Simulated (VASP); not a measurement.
# MoS2 (v_ha.a): single point with PBEsol+D3(BJ)

Slab: MoS2 (v_ha.a), a slab with vacuum.

```
S Mo
1.0
     3.11677    0.00000    0.00000
    -1.55838    2.69920    0.00000
     0.00000    0.00000   24.52000
S Mo
2 1
Direct
  0.66667 0.33333 0.31415
  0.66667 0.33333 0.44150
  0.33333 0.66667 0.37795
```

```yaml
Program: VASP 6.6.1
Task: single point
Functional: PBEsol
Dispersion: D3(BJ)
Potentials_or_basis: VASP PAW PBE potentials, release 64 (S, Mo_sv)
Cutoff: 400 eV
k_mesh: 12 × 12 × 1
Occupations: gaussian, width 0.04 eV
Spin: no spin polarisation
Dipole_correction: yes
Further_INCAR_settings: ALGO = Normal; EDIFF = 1e-06; NBANDS = 20; NELMDL = -8
```

The largest force is 0.110 eV/Å and the band gap on the k mesh is 1.90 eV, direct. The dispersion energy per atom is -0.250 eV.

Forces in eV/Å, atoms in the order of the input:
```
S    0.000  0.000 -0.009
S    0.000  0.000  0.110
Mo   0.000  0.000 -0.101
```

Levels at points of the mesh, in eV from the valence-band top:
```tsv
k point	band 11	band 12	band 13	band 14	band 15	band 16
(0.00, 0.00, 0.00)	-1.43	-1.43	-0.16	2.96	2.96	3.23
(0.50, 0.00, 0.00)	-2.00	-0.83	-0.68	2.50	2.99	3.99
```

Run time: 87 s on 1 thread of Intel(R) Xeon(R) Platinum 8375C CPU @ 2.90GHz (Ice Lake) (shared host), peak memory 0.26 GiB.

Caveat: the PAW data sets were made with another functional, which shifts forces and pressure a little.
